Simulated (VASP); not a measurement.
# Fe (Im-3m) in VASP: further runs

The runs below take Fe through single point, with PBEsol.

Program: VASP 6.6.1. These are calculated values, not measurements. Logs are shortened: lines on timing, memory, paths and dates and some standing lists are left out, and cuts for length are marked.

**1. The cell of the first run**

Symmetry: Im-3m, No. 229, cubic system. The conventional cell has a = 2.886 Å, b = 2.886 Å, c = 2.886 Å, α = 90.00°, β = 90.00°, γ = 90.00°. Fe (site symmetry m-3m) has 14 Fe at 2.50 to 2.89 Å within 3.3 Å.

**2. Single point, PBEsol, collinear spin, zero start**

Contents of INCAR:

```
SYSTEM = Fe
PREC     = Accurate       ! precision mode
ENCUT    = 600            ! plane-wave cutoff, eV
EDIFF    = 1E-6           ! SCF threshold, eV
ISMEAR   = -1             ! smearing method
SIGMA    = 0.1            ! smearing width, eV
LREAL    = .FALSE.        ! projectors in reciprocal space
LASPH    = .TRUE.         ! aspherical terms in the spheres
NELM     = 200            ! most SCF steps
ALGO     = Normal         ! electronic algorithm
ISIF     = 2              ! what is computed and relaxed
LWAVE    = .FALSE.        ! write WAVECAR
LCHARG   = .FALSE.        ! write CHGCAR
ISPIN    = 2              ! spin polarisation
MAGMOM   = 0              ! initial moments
LORBIT   = 11             ! projections on sites
NUPDOWN  = 0.0            ! fixed moment
LMAXMIX  = 4              ! l up to which the mixer works
GGA      = PS             ! functional
NBANDS   = 14             ! bands
GGA_COMPAT= .FALSE.
```

Contents of KPOINTS:

```
regular mesh
0
G
  14 14 14
  0 0 0
```

Contents of POSCAR:

```
Fe
1.0
   -1.4430000000      1.4430000000      1.4430000000
    1.4430000000     -1.4430000000      1.4430000000
    1.4430000000      1.4430000000     -1.4430000000
Fe
1
Direct
    0.0000000000      0.0000000000      0.0000000000
```

Potentials or basis: VASP PAW PBE potentials, release 64 (Fe).

Run with:

```console
> cat potpaw_PBE.64/Fe/POTCAR > POTCAR
> mpirun -np 1 vasp_std > vasp.out
```

OUTCAR:

```text
SYSTEM = Fe
   PREC = Accurate
   ENCUT = 600
   EDIFF = 1E-6
   ISMEAR = -1
   LREAL = .FALSE.
   LASPH = .TRUE.
   NELM = 200
   ISIF = 2
   ISPIN = 2
   LORBIT = 11
   NUPDOWN = 0.0
   GGA = PS

 ion  position               nearest neighbor table
   1  0.000  0.000  0.000-

  LATTYP: Found a body centered cubic cell.
 ALAT       =     2.8860000000

  Lattice vectors:

 A1 = (  -1.4430000000,   1.4430000000,   1.4430000000)
 A2 = (   1.4430000000,  -1.4430000000,   1.4430000000)
 A3 = (   1.4430000000,   1.4430000000,  -1.4430000000)

Analysis of symmetry for initial positions (statically):
=====================================================================
 Subroutine PRICEL returns:
 Original cell was already a primitive cell.

 Routine SETGRP: Setting up the symmetry group for a
 body centered cubic supercell.

 Subroutine GETGRP returns: Found 48 space group operations
 (whereof 48 operations were pure point group operations)
 out of a pool of 48 trial point group operations.

The static configuration has the point symmetry O_h .

Analysis of symmetry for dynamics (positions and initial velocities):
=====================================================================
 Subroutine PRICEL returns:
 Original cell was already a primitive cell.

 Routine SETGRP: Setting up the symmetry group for a
 body centered cubic supercell.

 Subroutine GETGRP returns: Found 48 space group operations
 (whereof 48 operations were pure point group operations)
 out of a pool of 48 trial point group operations.

The dynamic configuration has the point symmetry O_h .

Analysis of structural, dynamic, and magnetic symmetry:
=====================================================================
 Subroutine PRICEL returns:
 Original cell was already a primitive cell.

 Routine SETGRP: Setting up the symmetry group for a
 body centered cubic supercell.

 Subroutine GETGRP returns: Found 48 space group operations
 (whereof 48 operations were pure point group operations)
 out of a pool of 48 trial point group operations.

The overall configuration has the point symmetry O_h .

 Subroutine INISYM returns: Found 48 space group operations
 (whereof 48 operations are pure point group operations),
 and found     1 'primitive' translations

----------------------------------------------------------------------------------------

                                     Primitive cell

  volume of cell :      12.0187

  direct lattice vectors                    reciprocal lattice vectors
    -1.443000000  1.443000000  1.443000000     0.000000000  0.346500347  0.346500347
[... 127 lines left out ...]
  ext. energy  EPLUGINS =         0.00000000
  ---------------------------------------------------
  free energy    TOTEN  =        -8.33273279 eV

  energy without entropy =       -8.20540811  energy(sigma->0) =       -8.26907045

 E-fermi :   5.1443     XC(G=0): -13.0050

 val. band max:        5.1409170637   @ k =   0.0714   0.0714   0.0000
 cond. band min:       5.1467895903   @ k =   0.2857   0.0000   0.0000
 fundamental gap:      0.0058725266
 Fermi energy:         5.1442699447

 spin component 1

 k-point     1 :       0.0000    0.0000    0.0000
  band No.  band energies     occupation
      1      -2.9834      1.00000
      2       3.6817      1.00000
      3       3.6817      1.00000
      4       3.6817      1.00000
      5       5.1168      0.56834
      6       5.1168      0.56834
      7      29.4325      0.00000
      8      29.4325      0.00000
      9      29.4325      0.00000
     10      34.3182      0.00000
     11      34.3182      0.00000
     12      36.4778      0.00000
     13      36.4778      0.00000
     14      36.4987      0.00000
[... 379 lines left out ...]
      3       3.0087      1.00000
      4       5.1946      0.37674
      5       5.3731      0.09210
      6      10.8860      0.00000
      7      12.6074      0.00000
      8      14.8155      0.00000
      9      23.6121      0.00000
     10      31.9580      0.00000
     11      33.4708      0.00000
     12      40.1635      0.00000
     13      43.4378      0.00000
     14      47.3482      0.00000

 [... further k-points ...]

 spin component 2

 k-point     1 :       0.0000    0.0000    0.0000
  band No.  band energies     occupation
      1      -2.9834      1.00000
      2       3.6817      1.00000
      3       3.6817      1.00000
      4       3.6817      1.00000
      5       5.1168      0.56834
      6       5.1168      0.56834
      7      29.4325      0.00000
      8      29.4325      0.00000
      9      29.4325      0.00000
     10      34.3182      0.00000
     11      34.3182      0.00000
     12      36.4778      0.00000
     13      36.4994      0.00000
     14      36.7056      0.00000
[... 379 lines left out ...]
      3       3.0087      1.00000
      4       5.1946      0.37674
      5       5.3731      0.09210
      6      10.8860      0.00000
      7      12.6074      0.00000
      8      14.8155      0.00000
      9      23.6121      0.00000
     10      31.9580      0.00000
     11      33.4708      0.00000
     12      40.1635      0.00000
     13      43.4378      0.00000
     14      47.3375      0.00000

 [... further k-points ...]

------------------------ aborting loop because EDIFF is reached ----------------------------------------

  FORCE on cell =-STRESS in cart. coord.  units (eV):
  Direction    XX          YY          ZZ          XY          YZ          ZX
  --------------------------------------------------------------------------------------
  -------------------------------------------------------------------------------------
  Total       -2.5516449     -2.5516449     -2.5516449     -0.0000000      0.0000000     -0.0000000
  in kB     -340.1510628   -340.1510628   -340.1510628     -0.0000000      0.0000000     -0.0000000
  external PRESSURE =    -340.1510628 kB  Pullay stress =       0.0000000 kB

 VOLUME and BASIS-vectors are now :
 -----------------------------------------------------------------------------
  energy-cutoff  :      600.00
  volume of cell :       12.02
      direct lattice vectors                 reciprocal lattice vectors
    -1.443000000  1.443000000  1.443000000     0.000000000  0.346500347  0.346500347
     1.443000000 -1.443000000  1.443000000     0.346500347  0.000000000  0.346500347
     1.443000000  1.443000000 -1.443000000     0.346500347  0.346500347  0.000000000

 POSITION                                       TOTAL-FORCE (eV/Angst)
 -----------------------------------------------------------------------------------
      0.00000      0.00000      0.00000        -0.000000     -0.000000      0.000000
 -----------------------------------------------------------------------------------
    total drift:                                0.000000     -0.000000      0.000000

  FREE ENERGIE OF THE ION-ELECTRON SYSTEM (eV)
  ---------------------------------------------------
  free  energy   TOTEN  =        -8.3327327947 eV

  energy  without entropy=       -8.2054081114  energy(sigma->0) =       -8.26907045

 total charge

# of ion       s       p       d       tot
------------------------------------------
    1        0.457   0.483   6.215   7.154

 magnetization (x)

# of ion       s       p       d       tot
------------------------------------------
    1       -0.000  -0.000   0.000   0.000
```

OSZICAR:

```text
N       E                     dE             d eps       ncg     rms          rms(c)
DAV:   1     0.224912328383E+02    0.22491E+02   -0.44764E+03  6266   0.809E+02
DAV:   2    -0.899150069319E+01   -0.31483E+02   -0.29502E+02  6370   0.135E+02
DAV:   3    -0.100603453415E+02   -0.10688E+01   -0.10509E+01  6988   0.248E+01
DAV:   4    -0.100639852081E+02   -0.36399E-02   -0.36394E-02  6778   0.133E+00
DAV:   5    -0.100640019758E+02   -0.16768E-04   -0.16767E-04  7030   0.941E-02    0.112E+01
DAV:   6    -0.855466396994E+01    0.15093E+01   -0.14794E+01  7186   0.442E+01    0.353E+00
DAV:   7    -0.835140047311E+01    0.20326E+00   -0.14435E+00  7270   0.128E+01    0.809E-01
DAV:   8    -0.833713127856E+01    0.14269E-01   -0.18898E-02  8396   0.102E+00    0.317E-01
DAV:   9    -0.833272005596E+01    0.44112E-02   -0.31220E-03  7918   0.278E-01    0.674E-02
DAV:  10    -0.833273199072E+01   -0.11935E-04   -0.66083E-06  7108   0.215E-02    0.254E-02
DAV:  11    -0.833273279470E+01   -0.80398E-06   -0.14841E-06  4490   0.670E-03
   1 F= -.83327328E+01 E0= -.82690705E+01  d E =-.127325E+00  mag=    -0.0000
```

stdout:

```text
POSCAR found type information on POSCAR Fe
 POSCAR found :  1 types and       1 ions
 scaLAPACK will be used
 -----------------------------------------------------------------------------
|                                                                             |
|                                                                             |
|     You enforced a specific xc type in the INCAR file but a different       |
|     I HOPE YOU KNOW WHAT YOU ARE DOING!                                     |
|                                                                             |
 -----------------------------------------------------------------------------

 LDA part: xc-table for (Slater+PW92), standard interpolation
 POSCAR, INCAR and KPOINTS ok, starting setup
 FFT: planning ... GRIDC
 FFT: planning ... GRID_SOFT
 FFT: planning ... GRID
 WAVECAR not read
 entering main loop
```

It took 28 s on 1 thread of Intel Xeon 8481C, shared host; peak memory 0.15 GiB.

What came out:

| Property | Result |
| --- | --- |
| Free energy | -8.3327 eV |
| Pressure | -34.0 GPa |
| Net moment | 0.00 μB per cell |
| Valence electrons inside the program's atomic spheres | Fe 7.15 |

Caveat: the cell stands under tension; the PAW data sets were made with another functional, which shifts forces and pressure a little; the total moment is fixed, so each spin has its own Fermi level.

**3. Single point, PBEsol, collinear spin, ferromagnetic start**

Contents of INCAR:

```
PREC = Accurate ; ENCUT = 600
EDIFF = 1E-6 ; ISMEAR = -1
SIGMA = 0.1 ; LREAL = False
LASPH = True ; NELM = 200
ALGO = Normal ; ISIF = 2
LWAVE = False ; LCHARG = False
ISPIN = 2 ; MAGMOM = 0.81
LORBIT = 11 ; NUPDOWN = 0.7
LMAXMIX = 4 ; GGA = PS
NBANDS = 14 ; GGA_COMPAT = False
```

Contents of KPOINTS:

```
Automatic mesh
0
Gamma
  14 14 14
```

POSCAR is that of step 2.

Potentials or basis: VASP PAW PBE potentials, release 64 (Fe).

Run with:

```console
> cat potpaw_PBE.64/Fe/POTCAR > POTCAR
> mpirun -np 1 vasp_std > vasp.out
```

Wall time 37 s (1 thread of Intel Xeon (Emerald Rapids), shared host); peak memory 0.16 GiB.

The run converged. Its results:

```yaml
Free_energy: -8.4310 eV
Pressure: -32.4 GPa
Net_moment: 0.70 μB per cell
Site_moments: Fe +0.71 μB
Valence_electrons_inside_the_program's_atomic_spheres: Fe 7.16
```

Caveat: the cell stands under tension; the PAW data sets were made with another functional, which shifts forces and pressure a little; the total moment is fixed, so each spin has its own Fermi level and the state may be an excited one.

**4. Single point, PBEsol, collinear spin, ferromagnetic start**

Contents of INCAR:

```
SYSTEM = Fe
PREC = Accurate
ENCUT = 600
EDIFF = 1E-6
ISMEAR = -1
SIGMA = 0.1
LREAL = .False.
LASPH = .True.
NELM = 200
ALGO = Normal
ISIF = 2
LWAVE = .False.
LCHARG = .True.
ISPIN = 2
MAGMOM = 3.65
LORBIT = 11
NUPDOWN = 3.5
LMAXMIX = 4
GGA = PS
LELF = .True.
LVHAR = .True.
NBANDS = 14
GGA_COMPAT = .False.
```

Contents of KPOINTS:

```
Automatic mesh
0
Gamma
  14 14 14
  0 0 0
```

POSCAR is that of step 3.

Potentials or basis: VASP PAW PBE potentials, release 64 (Fe).

Run with:

```console
> cat potpaw_PBE.64/Fe/POTCAR > POTCAR
> mpirun -np 1 vasp_std > vasp.out
```

OUTCAR:

```text
SYSTEM = Fe
   PREC = Accurate
   ENCUT = 600
   EDIFF = 1E-6
   ISMEAR = -1
   LREAL = .False.
   LASPH = .True.
   NELM = 200
   ISIF = 2
   ISPIN = 2
   LORBIT = 11
   NUPDOWN = 3.5
   GGA = PS

 ion  position               nearest neighbor table
   1  0.000  0.000  0.000-

  LATTYP: Found a body centered cubic cell.
 ALAT       =     2.8860000000

  Lattice vectors:

 A1 = (  -1.4430000000,   1.4430000000,   1.4430000000)
 A2 = (   1.4430000000,  -1.4430000000,   1.4430000000)
 A3 = (   1.4430000000,   1.4430000000,  -1.4430000000)

Analysis of symmetry for initial positions (statically):
=====================================================================
 Subroutine PRICEL returns:
 Original cell was already a primitive cell.

 Routine SETGRP: Setting up the symmetry group for a
 body centered cubic supercell.

 Subroutine GETGRP returns: Found 48 space group operations
 (whereof 48 operations were pure point group operations)
 out of a pool of 48 trial point group operations.

[... 605 lines left out ...]
     10      34.8663      0.00000
     11      34.8663      0.00000
     12      37.4610      0.00000
     13      37.4611      0.00000
     14      37.5025      0.00000
[... 379 lines left out ...]
      3       4.3379      0.99620
      4       7.1923      0.00000
      5       7.3840      0.00000
      6      12.1509      0.00000
      7      13.8330      0.00000
      8      15.8364      0.00000
      9      24.4007      0.00000
     10      32.5406      0.00000
     11      34.0251      0.00000
     12      41.0961      0.00000
     13      44.1843      0.00000
     14      48.0873      0.00000

 [... further k-points ...]

------------------------ aborting loop because EDIFF is reached ----------------------------------------

  FORCE on cell =-STRESS in cart. coord.  units (eV):
  Direction    XX          YY          ZZ          XY          YZ          ZX
  --------------------------------------------------------------------------------------
  -------------------------------------------------------------------------------------
  Total        1.3934854      1.3934854      1.3934854     -0.0000000      0.0000000     -0.0000000
  in kB      185.7607751    185.7607751    185.7607751     -0.0000000      0.0000000     -0.0000000
  external PRESSURE =     185.7607751 kB  Pullay stress =       0.0000000 kB

 VOLUME and BASIS-vectors are now :
 -----------------------------------------------------------------------------
  energy-cutoff  :      600.00
  volume of cell :       12.02
      direct lattice vectors                 reciprocal lattice vectors
    -1.443000000  1.443000000  1.443000000     0.000000000  0.346500347  0.346500347
     1.443000000 -1.443000000  1.443000000     0.346500347  0.000000000  0.346500347
     1.443000000  1.443000000 -1.443000000     0.346500347  0.346500347  0.000000000

 POSITION                                       TOTAL-FORCE (eV/Angst)
 -----------------------------------------------------------------------------------
      0.00000      0.00000      0.00000         0.000000      0.000000      0.000000
 -----------------------------------------------------------------------------------
    total drift:                                0.000000     -0.000000      0.000000

  FREE ENERGIE OF THE ION-ELECTRON SYSTEM (eV)
  ---------------------------------------------------
  free  energy   TOTEN  =        -8.0336719259 eV

  energy  without entropy=       -7.9893113952  energy(sigma->0) =       -8.01149166

 total charge

# of ion       s       p       d       tot
------------------------------------------
    1        0.504   0.568   6.072   7.143

 magnetization (x)

# of ion       s       p       d       tot
------------------------------------------
    1        0.029   0.122   3.223   3.375
```

OSZICAR:

```text
N       E                     dE             d eps       ncg     rms          rms(c)
DAV:   1     0.280392185254E+02    0.28039E+02   -0.42201E+03  6282   0.776E+02
DAV:   2    -0.791462607277E+01   -0.35954E+02   -0.32919E+02  6352   0.144E+02
DAV:   3    -0.901486398428E+01   -0.11002E+01   -0.10923E+01  6978   0.255E+01
DAV:   4    -0.901867998539E+01   -0.38160E-02   -0.38157E-02  6772   0.135E+00
DAV:   5    -0.901869851899E+01   -0.18534E-04   -0.18533E-04  7030   0.981E-02    0.125E+01
DAV:   6    -0.811563793979E+01    0.90306E+00   -0.76072E+00  7174   0.357E+01    0.728E+00
DAV:   7    -0.805314693016E+01    0.62491E-01   -0.21197E-01  7222   0.600E+00    0.473E+00
DAV:   8    -0.804319115771E+01    0.99558E-02   -0.41235E-03  6624   0.570E-01    0.210E+00
DAV:   9    -0.803369950086E+01    0.94917E-02   -0.46096E-03  8188   0.454E-01    0.132E-01
DAV:  10    -0.803366916383E+01    0.30337E-04   -0.15591E-04  6634   0.815E-02    0.301E-02
DAV:  11    -0.803367110810E+01   -0.19443E-05   -0.21517E-05  6940   0.541E-02    0.367E-02
DAV:  12    -0.803367192590E+01   -0.81780E-06   -0.32198E-06  6816   0.132E-02
   1 F= -.80336719E+01 E0= -.80114917E+01  d E =-.443605E-01  mag=     3.5000
```

Run time: 40 s. Hardware: 1 thread of Intel Xeon 8481C, shared host; peak memory 0.16 GiB.

Results:

- Free energy: -8.0337 eV
- Pressure: 18.6 GPa
- Net moment: 3.50 μB per cell
- Site moments: Fe +3.38 μB
- Valence electrons inside the program's atomic spheres: Fe 7.14

Caveat: the cell stands under pressure; the PAW data sets were made with another functional, which shifts forces and pressure a little; the total moment is fixed, so each spin has its own Fermi level and the state may be an excited one.

**5. Overview**

| spin | fixed moment (μB) | pressure (GPa) | moment (μB) |
| --- | --- | --- | --- |
| collinear, zero start | 0.0 | -34.0 | 0.00 |
| collinear, ferromagnetic start | 0.7 | -32.4 | 0.70 |
| collinear, ferromagnetic start | 3.5 | 18.6 | 3.50 |

Alike in all rows: task single point; level PBEsol; potentials or basis VASP PAW PBE potentials, release 64 (Fe); cell as given; k mesh 14 × 14 × 14; cutoff (eV) 600; smearing fermi-dirac 0.1 eV.

Caveats: the PAW data sets were made with another functional, which shifts forces and pressure a little; the cell stands under tension (at least some runs); the total moment is fixed, so each spin has its own Fermi level and the state may be an excited one (at least some runs); the total moment is fixed, so each spin has its own Fermi level (at least some runs); the cell stands under pressure (at least some runs).

Absolute energies hang on the potentials; compare differences alone.
